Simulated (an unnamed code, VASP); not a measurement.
**WC: VASP beside the unnamed code**

```
W C
1.0
     2.88428    0.00000    0.00000
    -1.44214    2.49786    0.00000
     0.00000    0.00000    2.81210
W C
1 1
Direct
  0.00000 0.00000 0.00000
  0.66667 0.33333 0.50000
```

Alike in both runs: functional LDA; k mesh 15 × 15 × 12; occupations gaussian, width 0.1 eV; no spin polarisation.

The unnamed code relaxed the structure, and its values are those at the end. VASP's run is a single point on that final structure, the one shown.

```csv
,VASP,unnamed code
version,VASP 6.6.1,unnamed code
potentials or method,"VASP PAW LDA potentials, release 64 (W_sv, C), cutoff 520 eV","scalar-relativistic, plane waves, PAW"
valence electrons in the cell,18,18
```

```csv
,VASP,unnamed code,unnamed code less VASP
gap on the k mesh at the Fermi level (eV),none,none,-
pressure (GPa),2.6,0.0,-2.57
```

LDA's correlation is that of Perdew and Zunger in VASP and of Perdew and Wang (1992) in the unnamed code. A gap of «none» marks a metal or a gap that the smearing closes.

Neither program's run includes spin-orbit coupling.

Time and hardware:

- unnamed code: 7.1 s of wall time on 4 threads of an Arm Neoverse V2, started by `dft run input.yaml --threads 4 --pin off --max-ram 10240MiB --backend cpu --events-out ev --progress --plain --runs-dir out`.

Each time is that of a single run on a shared host, so it is rough. The unnamed code's time covers its whole relaxation, of 5 steps. The unnamed code was a development build.
